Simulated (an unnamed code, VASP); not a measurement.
One calculation of AgI, two programs

The input INCAR:

```
PREC     = Accurate       # precision mode
ENCUT    = 500            # plane-wave cutoff, eV
EDIFF    = 1E-6           # SCF threshold, eV
ISMEAR   = 0              # smearing method
SIGMA    = 0.05           # smearing width, eV
LREAL    = F              # projectors in reciprocal space
LASPH    = T              # aspherical terms in the spheres
NELM     = 200            # most SCF steps
ALGO     = Normal         # electronic algorithm
ISIF     = 2              # what is computed and relaxed
LWAVE    = F              # write WAVECAR
LCHARG   = F              # write CHGCAR
MAGMOM   = 0 0 0 0 0 0    # initial moments
LORBIT   = 11             # projections on sites
LSORBIT  = T              # spin-orbit coupling
GGA_COMPAT= F            
LORBMOM  = T            
LMAXMIX  = 4              # l up to which the mixer works
GGA      = PS             # functional
NBANDS   = 30             # bands
```

File KPOINTS:

```
Automatic mesh
0
Gamma
  6 6 6
```

Contents of POSCAR:

```
AgI
1.0
    0.0000000000      3.2364994200      3.2364994200
    3.2364994200      0.0000000000      3.2364994200
    3.2364994200      3.2364994200      0.0000000000
Ag I
1 1
Direct
    0.0000000000      0.0000000000      0.0000000000
    0.7500000000      0.7500000000      0.7500000000
```

Input for the unnamed code:

```yaml
crystal:
  lattice:
    - [0.0, 3.23649942, 3.23649942]
    - [3.23649942, 0.0, 3.23649942]
    - [3.23649942, 3.23649942, 0.0]
  atoms:
    - { symbol: Ag, position: [0.0, 0.0, 0.0] }
    - { symbol: I, position: [0.75, 0.75, 0.75] }
basis:
  ecutwfc: 420
  ecutrho_ratio: 4
kpoints:
  mp_grid: { grid: [6, 6, 6] }
hamiltonian:
  xc: pbesol
scf:
  occupations: { method: gaussian, width: 0.05 }
output:
  forces: true
  stress: true
  eigenvalues: true
  populations: true
  topological_invariants: true
magnetization:
  noncollinear: true
  spin_orbit: true
```

Alike in both runs: task single point; functional PBEsol; k mesh 6 × 6 × 6; occupations gaussian, width 0.05 eV; non-collinear spin, spin-orbit coupling.

```csv
,VASP,unnamed code
version,VASP 6.6.1,unnamed code
potentials or method,"VASP PAW PBE potentials, release 64 (Ag, I)","plane waves, PAW"
plane-wave cutoff (eV),500,420
valence electrons in the cell,18,36
```

|  | VASP | unnamed code | unnamed code less VASP |
| --- | --- | --- | --- |
| pressure (GPa) | -0.4 | -0.3 | +0.03 |

VASP's potentials were made for PBE, not for PBEsol. The functional is the same, so the differences come from potentials, cutoffs and numerics. VASP's potentials hold 18 valence electrons a cell and the unnamed code's 36, so a difference there can come from the potentials and not from the codes.

Time and hardware:

|  | unnamed code | VASP |
| --- | --- | --- |
| wall time | 21 s | not given |
| run on | 4 threads | 1 core |
| processor | Intel Xeon 6975P-C (Granite Rapids) | Intel Xeon 6975P-C (Granite Rapids) |
| launch command | `dft run input.yaml --threads 4 --pin off --max-ram 9216MiB --backend cpu --events-out ev --progress --plain --runs-dir out` | `mpirun -np 1 vasp_ncl > vasp.out` |

Each run was timed once on a host shared with other jobs, which can slow it. A time includes anything else that the run computed. The unnamed code was a development build. These times show the scale of the cost.
